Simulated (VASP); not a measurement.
# CsAlV2O8 (P1) in VASP: single point with PBE+U

Aim: the single point of CsAlV2O8 with PBE+U.

All numbers are computed with VASP 6.6.1; they aren't measurements. Logs are shortened: lines on timing, memory, paths and dates and some standing lists are left out, and cuts for length are marked.

### Step 1. The cell of the first run

The typed cell holds 12 atoms: a = 5.748 Å, b = 5.622 Å, c = 8.159 Å, α = 90.51°, β = 89.57°, γ = 119.49°.

### Step 2. Single point, PBE+U

The input, INCAR:

```
SYSTEM = CsAlV2O8
PREC = Accurate ; ENCUT = 520
EDIFF = 1E-6 ; ISMEAR = -1
SIGMA = 0.0112 ; LREAL = .False.
LASPH = .True. ; NELM = 150
ALGO = Normal ; ISIF = 2
LWAVE = .False. ; LCHARG = .False.
LMAXMIX = 4 ; LDAU = .True.
LDAUTYPE = 2 ; LDAUL = -1 -1 2 -1
LDAUU = 0 0 3.16 0 ; LDAUJ = 0 0 0 0
LDAUPRINT = 1 ; GGA = PE
NBANDS = 55
```

The input, KPOINTS:

```
Automatic mesh
0
Gamma
  4 4 3
  0 0.5 0
```

The input, POSCAR:

```
CsAlV2O8
1.0
    5.7473740000      0.0618100000      0.0212910000
   -2.8201580000      4.8636580000     -0.0251220000
    0.0308270000     -0.0242020000      8.1585200000
Cs Al V O
1 1 2 8
Direct
    0.9981090000      0.9970900000      0.9931390000
    0.0035790000      0.0040540000      0.5023540000
    0.3293580000      0.6639030000      0.7086220000
    0.6595950000      0.3378170000      0.2916760000
    0.3382640000      0.6714050000      0.9164430000
    0.6701710000      0.3322170000      0.0826350000
    0.1541280000      0.3130990000      0.6362220000
    0.6809520000      0.8423410000      0.6374300000
    0.1619940000      0.8373010000      0.6389910000
    0.3139980000      0.1524200000      0.3613780000
    0.8410960000      0.6848570000      0.3602410000
    0.8441220000      0.1620920000      0.3617250000
```

Potentials or basis: VASP PAW PBE potentials, release 64 (Cs_sv, Al, V_sv, O).

Launch:

```sh
$ cat potpaw_PBE.64/Cs_sv/POTCAR potpaw_PBE.64/Al/POTCAR potpaw_PBE.64/V_sv/POTCAR potpaw_PBE.64/O/POTCAR > POTCAR
$ mpirun -np 1 vasp_std > vasp.out
```

OUTCAR:

```text
SYSTEM = CsAlV2O8
   PREC = Accurate
   ENCUT = 520
   EDIFF = 1E-6
   ISMEAR = -1
   LREAL = .False.
   LASPH = .True.
   NELM = 150
   ISIF = 2
   GGA = PE

 ion  position               nearest neighbor table
   1  0.998  0.997  0.993-
   2  0.004  0.004  0.502-   7 1.86  10 1.93  11 1.94  12 1.94   8 1.95   9 1.96
   3  0.329  0.664  0.709-   5 1.70   9 1.77   7 1.81   8 1.85
   4  0.660  0.338  0.292-   6 1.71  11 1.79  10 1.82  12 1.87
   5  0.338  0.671  0.916-   3 1.70
   6  0.670  0.332  0.083-   4 1.71
   7  0.154  0.313  0.636-   3 1.81   2 1.86
   8  0.681  0.842  0.637-   3 1.85   2 1.95
   9  0.162  0.837  0.639-   3 1.77   2 1.96
  10  0.314  0.152  0.361-   4 1.82   2 1.93
  11  0.841  0.685  0.360-   4 1.79   2 1.94
  12  0.844  0.162  0.362-   4 1.87   2 1.94

  LATTYP: Found a triclinic cell.
 ALAT       =     5.6221963147
 B/A-ratio  =     1.0191116909
 C/A-ratio  =     1.4511435887
 COS(alpha) =     0.0012883288
 COS(beta)  =     0.0089298361
 COS(gamma) =     0.4873989266

  Lattice vectors:

 A1 = (  -2.8201580000,   4.8636580000,  -0.0251220000)
 A2 = (   2.9272160000,   4.9254680000,  -0.0038310000)
 A3 = (  -0.0308270000,   0.0242020000,  -8.1585200000)

Analysis of symmetry for initial positions (statically):
=====================================================================
 Subroutine PRICEL returns:
 Original cell was already a primitive cell.

 Routine SETGRP: Setting up the symmetry group for a
 triclinic supercell.

 Subroutine GETGRP returns: Found  1 space group operations
 (whereof  1 operations were pure point group operations)
 out of a pool of  2 trial point group operations.

The static configuration has the point symmetry C_1 .

Analysis of symmetry for dynamics (positions and initial velocities):
=====================================================================
 Subroutine PRICEL returns:
 Original cell was already a primitive cell.

 Routine SETGRP: Setting up the symmetry group for a
 triclinic supercell.

 Subroutine GETGRP returns: Found  1 space group operations
 (whereof  1 operations were pure point group operations)
 out of a pool of  2 trial point group operations.

The dynamic configuration has the point symmetry C_1 .

 Subroutine INISYM returns: Found  1 space group operations
 (whereof  1 operations are pure point group operations),
 and found     1 'primitive' translations

----------------------------------------------------------------------------------------

                                     Primitive cell

  volume of cell :     229.4741

  direct lattice vectors                    reciprocal lattice vectors
     5.747374000  0.061810000  0.021291000     0.172915558  0.100262036 -0.000355938
    -2.820158000  4.863658000 -0.025122000    -0.002199784  0.204334207  0.000614463
     0.030827000 -0.024202000  8.158520000    -0.000458025  0.000367543  0.122574072

  length of vectors
     5.747745791  5.622196315  8.158614137     0.199880946  0.204346971  0.122575478

  position of ions in fractional coordinates (direct lattice)
     0.998109000  0.997090000  0.993139000
     0.003579000  0.004054000  0.502354000
     0.329358000  0.663903000  0.708622000
     0.659595000  0.337817000  0.291676000
     0.338264000  0.671405000  0.916443000
     0.670171000  0.332217000  0.082635000
     0.154128000  0.313099000  0.636222000
     0.680952000  0.842341000  0.637430000
     0.161994000  0.837301000  0.638991000
     0.313998000  0.152420000  0.361378000
     0.841096000  0.684857000  0.360241000
     0.844122000  0.162092000  0.361725000

  ion indices of the primitive-cell ions
   primitive index   ion index
                 1           1
                 2           2
                 3           3
                 4           4
                 5           5
                 6           6
                 7           7
[... 95 lines left out ...]
     AMIX     =   0.40;   BMIX     =  1.00
     AMIX_MAG =   1.60;   BMIX_MAG =  1.00
  volume/ion in A,a.u.               =      19.12       129.05
  Fermi-wavevector in a.u.,A,eV,Ry     =   1.180311  2.230464 18.954736  1.393134
  Thomas-Fermi vector in A             =   2.316606
   LORBIT       =      0    0 simple, 1 ext, 2 COOP (PROOUT), +10 PAW based schemes
 LDA+U is selected, type is set to LDAUTYPE =  2
   angular momentum for each species LDAUL =    -1   -1    2   -1
   U (eV)           for each species LDAUU =   0.0  0.0  3.2  0.0
   J (eV)           for each species LDAUJ =   0.0  0.0  0.0  0.0
   GGA     = PE    functional components
   LHFCALC =     F    Hartree Fock is set to
   AEXX    =    0.0000 exact exchange contribution
   IVDW    =     0    specifies the selected vdW correction
   LEPSILON=     F    determine dielectric tensor
   LRPA    =     F    only Hartree local field effects (RPA)
 non-spin polarized calculation
  energy-cutoff  :      520.00
  volume of cell :      229.47
 maximum number of plane-waves:      6203
 NGX is ok and might be reduce to    48
   NGX = 21   NGY = 21   NGZ = 31

atom =   3  type =  3  l = 2

 onsite density matrix

spin component  1

  0.2753  0.0068  0.0064 -0.0448 -0.0039
  0.0068  0.2825  0.0043 -0.0054 -0.0427
  0.0064  0.0043  0.4026  0.0033 -0.0024
 -0.0448 -0.0054  0.0033  0.2839  0.0068
 -0.0039 -0.0427 -0.0024  0.0068  0.2753

spin component  2

  0.2753  0.0068  0.0064 -0.0448 -0.0039
  0.0068  0.2825  0.0043 -0.0054 -0.0427
  0.0064  0.0043  0.4026  0.0033 -0.0024
 -0.0448 -0.0054  0.0033  0.2839  0.0068
 -0.0039 -0.0427 -0.0024  0.0068  0.2753

 occupancies and eigenvectors

  o =  0.2329  v = -0.6103  0.3816  0.0302 -0.5527  0.4189  0.0000  0.0000  0.0000  0.0000  0.0000      0.0000  0.0000  0.0000  0.0000  0.0000  0.0000  0.0000  0.0000  0.0000  0.0000
  o =  0.2329  v =  0.0000  0.0000  0.0000  0.0000  0.0000 -0.6103  0.3816  0.0302 -0.5527  0.4189      0.0000  0.0000  0.0000  0.0000  0.0000  0.0000  0.0000  0.0000  0.0000  0.0000
  o =  0.2375  v =  0.4176  0.5597 -0.0300  0.3819  0.6047  0.0000  0.0000  0.0000  0.0000  0.0000      0.0000  0.0000  0.0000  0.0000  0.0000  0.0000  0.0000  0.0000  0.0000  0.0000
  o =  0.2375  v =  0.0000  0.0000  0.0000  0.0000  0.0000  0.4176  0.5597 -0.0300  0.3819  0.6047      0.0000  0.0000  0.0000  0.0000  0.0000  0.0000  0.0000  0.0000  0.0000  0.0000
  o =  0.3115  v =  0.4457 -0.5521  0.0258 -0.4848  0.5107  0.0000  0.0000  0.0000  0.0000  0.0000      0.0000  0.0000  0.0000  0.0000  0.0000  0.0000  0.0000  0.0000  0.0000  0.0000
  o =  0.3115  v =  0.0000  0.0000  0.0000  0.0000  0.0000  0.4457 -0.5521  0.0258 -0.4848  0.5107      0.0000  0.0000  0.0000  0.0000  0.0000  0.0000  0.0000  0.0000  0.0000  0.0000
  o =  0.3345  v =  0.0000  0.0000  0.0000  0.0000  0.0000  0.5017  0.4834 -0.0662 -0.5600 -0.4435      0.0000  0.0000  0.0000  0.0000  0.0000  0.0000  0.0000  0.0000  0.0000  0.0000
  o =  0.3345  v =  0.5017  0.4834 -0.0662 -0.5600 -0.4435  0.0000  0.0000  0.0000  0.0000  0.0000      0.0000  0.0000  0.0000  0.0000  0.0000  0.0000  0.0000  0.0000  0.0000  0.0000
  o =  0.4033  v =  0.0000  0.0000  0.0000  0.0000  0.0000 -0.0528 -0.0517 -0.9966 -0.0036  0.0372      0.0000  0.0000  0.0000  0.0000  0.0000  0.0000  0.0000  0.0000  0.0000  0.0000
  o =  0.4033  v = -0.0528 -0.0517 -0.9966 -0.0036  0.0372  0.0000  0.0000  0.0000  0.0000  0.0000      0.0000  0.0000  0.0000  0.0000  0.0000  0.0000  0.0000  0.0000  0.0000  0.0000

atom =   4  type =  3  l = 2

 onsite density matrix

spin component  1

  0.2708 -0.0036 -0.0072 -0.0388 -0.0038
 -0.0036  0.2841  0.0015  0.0045 -0.0474
 -0.0072  0.0015  0.3962 -0.0097  0.0057
 -0.0388  0.0045 -0.0097  0.2761 -0.0027
 -0.0038 -0.0474  0.0057 -0.0027  0.2765

spin component  2

  0.2708 -0.0036 -0.0072 -0.0388 -0.0038
 -0.0036  0.2841  0.0015  0.0045 -0.0474
 -0.0072  0.0015  0.3962 -0.0097  0.0057
 -0.0388  0.0045 -0.0097  0.2761 -0.0027
 -0.0038 -0.0474  0.0057 -0.0027  0.2765

 occupancies and eigenvectors

  o =  0.2302  v = -0.4797 -0.5172 -0.0189 -0.3923 -0.5900  0.0000  0.0000  0.0000  0.0000  0.0000      0.0000  0.0000  0.0000  0.0000  0.0000  0.0000  0.0000  0.0000  0.0000  0.0000
  o =  0.2302  v =  0.0000  0.0000  0.0000  0.0000  0.0000 -0.4797 -0.5172 -0.0189 -0.3923 -0.5900      0.0000  0.0000  0.0000  0.0000  0.0000  0.0000  0.0000  0.0000  0.0000  0.0000
  o =  0.2357  v =  0.0000  0.0000  0.0000  0.0000  0.0000 -0.5449  0.4392 -0.0780 -0.5619  0.4340      0.0000  0.0000  0.0000  0.0000  0.0000  0.0000  0.0000  0.0000  0.0000  0.0000
  o =  0.2357  v = -0.5449  0.4392 -0.0780 -0.5619  0.4340  0.0000  0.0000  0.0000  0.0000  0.0000      0.0000  0.0000  0.0000  0.0000  0.0000  0.0000  0.0000  0.0000  0.0000  0.0000
  o =  0.3117  v = -0.6741 -0.1271  0.0117  0.7016  0.1926  0.0000  0.0000  0.0000  0.0000  0.0000      0.0000  0.0000  0.0000  0.0000  0.0000  0.0000  0.0000  0.0000  0.0000  0.0000
  o =  0.3117  v =  0.0000  0.0000  0.0000  0.0000  0.0000 -0.6741 -0.1271  0.0117  0.7016  0.1926      0.0000  0.0000  0.0000  0.0000  0.0000  0.0000  0.0000  0.0000  0.0000  0.0000
  o =  0.3287  v =  0.1312 -0.7234 -0.0517 -0.1828  0.6507  0.0000  0.0000  0.0000  0.0000  0.0000      0.0000  0.0000  0.0000  0.0000  0.0000  0.0000  0.0000  0.0000  0.0000  0.0000
  o =  0.3287  v =  0.0000  0.0000  0.0000  0.0000  0.0000  0.1312 -0.7234 -0.0517 -0.1828  0.6507      0.0000  0.0000  0.0000  0.0000  0.0000  0.0000  0.0000  0.0000  0.0000  0.0000
  o =  0.3974  v =  0.0000  0.0000  0.0000  0.0000  0.0000 -0.0371 -0.0115  0.9954 -0.0692  0.0544      0.0000  0.0000  0.0000  0.0000  0.0000  0.0000  0.0000  0.0000  0.0000  0.0000
  o =  0.3974  v = -0.0371 -0.0115  0.9954 -0.0692  0.0544  0.0000  0.0000  0.0000  0.0000  0.0000      0.0000  0.0000  0.0000  0.0000  0.0000  0.0000  0.0000  0.0000  0.0000  0.0000

 number of electron      85.9999993 magnetization

 Free energy of the ion-electron system (eV)
  ---------------------------------------------------
  ext. energy  EPLUGINS =         0.00000000
  ---------------------------------------------------
  free energy    TOTEN  =       -80.73543721 eV

  energy without entropy =      -80.72652917  energy(sigma->0) =      -80.73098319

 E-fermi :  -1.0672     XC(G=0):  -8.0727

 val. band max:       -1.0673756988   @ k =  -0.2500  -0.1250   0.3333
 cond. band min:      -1.0652451559   @ k =   0.5000  -0.3750   0.3333
 fundamental gap:      0.0021305429
 Fermi energy:        -1.0672162595

 k-point     1 :      -0.0000    0.1250    0.0000
  band No.  band energies     occupation
      1     -65.6370      2.00000
      2     -65.5749      2.00000
      3     -39.5048      2.00000
      4     -39.4739      2.00000
      5     -39.4556      2.00000
      6     -39.4417      2.00000
[... 1381 lines left out ...]
     54       3.7065      0.00000
     55       6.0431      0.00000

------------------------ aborting loop because EDIFF is reached ----------------------------------------

  FORCE on cell =-STRESS in cart. coord.  units (eV):
  Direction    XX          YY          ZZ          XY          YZ          ZX
  --------------------------------------------------------------------------------------
  -------------------------------------------------------------------------------------
  Total      -12.3190126     -9.4343484     -9.3202600     -1.0703188      0.7564233     -0.0236759
  in kB      -86.0107619    -65.8701730    -65.0736132     -7.4729154      5.2813114     -0.1653039
  external PRESSURE =     -72.3181827 kB  Pullay stress =       0.0000000 kB

 VOLUME and BASIS-vectors are now :
 -----------------------------------------------------------------------------
  energy-cutoff  :      520.00
  volume of cell :      229.47
      direct lattice vectors                 reciprocal lattice vectors
     5.747374000  0.061810000  0.021291000     0.172915558  0.100262036 -0.000355938
    -2.820158000  4.863658000 -0.025122000    -0.002199784  0.204334207  0.000614463
     0.030827000 -0.024202000  8.158520000    -0.000458025  0.000367543  0.122574072

 POSITION                                       TOTAL-FORCE (eV/Angst)
 -----------------------------------------------------------------------------------
      2.95517      4.88716      8.09875        -0.013565      0.007037      0.111711
      0.02462      0.00778      4.09844        -0.166678     -0.355370     -0.282720
      0.04248      3.23220      5.77164         0.814845      0.397567     -0.348910
      2.84723      1.67674      2.38520         0.843976     -0.859981      0.038162
      0.07891      3.26421      7.46715        -0.125790     -0.120275     -1.353530
      2.91737      1.65521      0.68010        -0.220608      0.073413      1.670350
      0.02246      1.51694      5.18605         0.065578      1.120104      0.337576
      1.55780      4.12352      5.19382        -1.003642     -0.720093      0.126785
     -1.41058      4.06689      5.19564         0.326396     -0.275790     -0.028267
      1.38596      0.75198      2.95117         0.980238      0.812958     -0.187579
      2.91379      3.37418      2.93974        -0.151428     -0.777899      0.071405
      4.40551      0.83178      2.96504        -1.349323      0.698330     -0.154982
 -----------------------------------------------------------------------------------
    total drift:                               -0.000605      0.000529     -0.000744

  FREE ENERGIE OF THE ION-ELECTRON SYSTEM (eV)
  ---------------------------------------------------
  free  energy   TOTEN  =       -80.7354372059 eV

  energy  without entropy=      -80.7265291678  energy(sigma->0) =      -80.73098319
```

Wall time 12 min (1 thread of Intel Xeon Platinum 8259CL at 2.50GHz (Skylake/Cascade Lake), shared host); peak memory 0.5 GiB.

What came out:

* Free energy: -80.7354 eV
* Pressure: -7.2 GPa
* Largest force: 1.686 eV/Å
* Band gap on the k mesh: zero (bands 43 and 44 overlap by 0.09 eV)

Forces on the atoms (eV/Å):
```
Cs  -0.014  0.007  0.112
Al  -0.167 -0.355 -0.283
V    0.815  0.398 -0.349
V    0.844 -0.860  0.038
O   -0.126 -0.120 -1.354
O   -0.221  0.073  1.670
O    0.066  1.120  0.338
O   -1.004 -0.720  0.127
O    0.326 -0.276 -0.028
O    0.980  0.813 -0.188
O   -0.151 -0.778  0.071
O   -1.349  0.698 -0.155
```

Levels at points of the mesh, in eV from the Fermi level:
```
           k point  band 41  band 42  band 43  band 44  band 45  band 46
(0.00, 0.12, 0.00)    -0.36    -0.07     0.00     0.16     3.24     3.28
```

Eigenvalues of the final occupation matrices:
| site | spin | trace | eigenvalues |
| --- | --- | --- | --- |
| site 3 d | 1 | 1.52 | 0.23 0.24 0.31 0.33 0.40 |
| site 3 d | 2 | 1.52 | 0.23 0.24 0.31 0.33 0.40 |
| site 4 d | 1 | 1.50 | 0.23 0.24 0.31 0.33 0.40 |
| site 4 d | 2 | 1.50 | 0.23 0.24 0.31 0.33 0.40 |

Caveat: the cell stands under tension; spin-orbit coupling is left out, which moves the levels of the heavy elements; the run has no spin polarisation; U without spin polarisation on a metal has little footing; forces of over 1 eV/Å act on the atoms, so gaps and moduli don't describe the material at rest.
